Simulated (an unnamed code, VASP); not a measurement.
# Bi in VASP and in the unnamed code

```
Bi
1.0
     0.00000    3.50330    3.50330
     3.50330    0.00000    3.50330
     3.50330    3.50330    0.00000
Bi
2
Direct
  0.12500 0.12500 0.12500
  0.87500 0.87500 0.87500
```

Alike in both runs: task relaxation of cell and atoms; functional revPBE; k mesh 8 × 8 × 8; occupations fermi-dirac, width 0.1 eV; no spin polarisation.

|  | VASP | unnamed code |
| --- | --- | --- |
| version | VASP 6.6.1 | unnamed code |
| potentials or method | VASP PAW PBE potentials, release 64 (Bi_d), cutoff 600 eV | plane waves (420 eV) with PAW, scalar-relativistic |
| valence electrons in the cell | 30 | 30 |

```tsv
	VASP	unnamed code	unnamed code less VASP
relaxed volume (Å³/atom)	49.64	49.74	+0.098
relaxed length of the cell vector where the two differ most in proportion (Å)	5.198	5.201	+0.0034
```

VASP's potentials were made for PBE, not for revPBE.

Neither program's run includes spin-orbit coupling. Noted on VASP's run: the volume moved by over 15 %.
